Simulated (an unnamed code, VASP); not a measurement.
## MgSi4N in VASP and in the unnamed code

Contents of INCAR:

```
SYSTEM = MgSi4N
PREC = Accurate
ENCUT = 600
EDIFF = 1E-6
ISMEAR = 0
SIGMA = 0.1
LREAL = .FALSE.
LASPH = .TRUE.
NELM = 80
ALGO = Normal
ISIF = 3
LWAVE = .FALSE.
LCHARG = .FALSE.
GGA = PE
IBRION = 2
NSW = 90
EDIFFG = -0.04
```

Contents of KPOINTS:

```
regular mesh
0
G
  6 6 4
  0 0 0
```

Contents of POSCAR:

```
MgSi4N
1.0
    3.4159857500      0.0000000000      0.0000000000
   -1.7079928800      2.9583304400      0.0000000000
    0.0000000000      0.0000000000      7.4283974300
Mg Si N
1 4 1
Direct
    0.0000000000      0.0000000000      0.5000000000
    0.3333333300      0.6666666700      0.7377485600
    0.3333333300      0.6666666700      0.2622514400
    0.6666666700      0.3333333300      0.7377485600
    0.6666666700      0.3333333300      0.2622514400
    0.0000000000      0.0000000000      0.0000000000
```

Input for the unnamed code:

```yaml
crystal:
  lattice:
    - [3.41598575, 0.0, 0.0]
    - [-1.70799288, 2.95833044, 0.0]
    - [0.0, 0.0, 7.42839743]
  atoms:
    - { symbol: Mg, position: [0.0, 0.0, 0.5] }
    - { symbol: Si, position: [0.33333333, 0.66666667, 0.73774856] }
    - { symbol: Si, position: [0.33333333, 0.66666667, 0.26225144] }
    - { symbol: Si, position: [0.66666667, 0.33333333, 0.73774856] }
    - { symbol: Si, position: [0.66666667, 0.33333333, 0.26225144] }
    - { symbol: "N", position: [0.0, 0.0, 0.0] }
basis:
  ecutwfc: 420
kpoints:
  mp_grid: { grid: [6, 6, 4] }
hamiltonian:
  xc: pbe
scf:
  occupations: { method: gaussian, width: 0.1 }
  lower_state_search: "off"
output:
  forces: true
  stress: true
  eigenvalues: true
relax:
  adjacent_minimum: "off"
  f_tol: 0.04
  max_steps: 70
  cell: { stress_tol: 0.4 }
```

Alike in both runs: task relaxation of cell and atoms; functional PBE; k mesh 6 × 6 × 4; occupations gaussian, width 0.1 eV; no spin polarisation.

|  | VASP | unnamed code |
| --- | --- | --- |
| version | VASP 6.6.1 | unnamed code |
| potentials or method | VASP PAW PBE potentials, release 64 (Mg, Si, N) | scalar-relativistic, plane waves, PAW |
| plane-wave cutoff (eV) | 600 | 420 |
| valence electrons in the cell | 23 | 31 |

The unnamed code gave:

```
gap on the k mesh at the Fermi level, each at its own relaxed structure (eV)  : none
relaxed volume (Å³/atom)                                                      : 14.62
relaxed length of the cell vector where the two differ most in proportion (Å) : 4.251
```

Problem. Which values does VASP return?

Solution. gap on the k mesh at the Fermi level, each at its own relaxed structure (eV): none; relaxed volume (Å³/atom): 14.49; relaxed length of the cell vector where the two differ most in proportion (Å): 4.231.

A gap of «none» marks a metal or a gap that the smearing closes. VASP's potentials hold 23 valence electrons a cell and the unnamed code's 31, so a difference there can come from the potentials and not from the codes.

Noted on VASP's run: the volume moved by over 15 %.

How long it took:

|  | VASP | unnamed code |
| --- | --- | --- |
| wall time | not given | 26 s |
| run on | 1 core | 1 thread |
| processor | Intel Xeon Platinum 8559C (Emerald Rapids) | Arm Neoverse V2 |
| launch command | `mpirun -np 1 vasp_std > vasp.out` | `dft run input.yaml --threads 1 --pin off --max-ram 2560MiB --backend cpu --events-out ev --progress --plain --runs-dir out` |

Each time is that of a single run on a shared host, so it is rough. The unnamed code's time covers its whole relaxation, of 13 steps. The unnamed code was a development build.
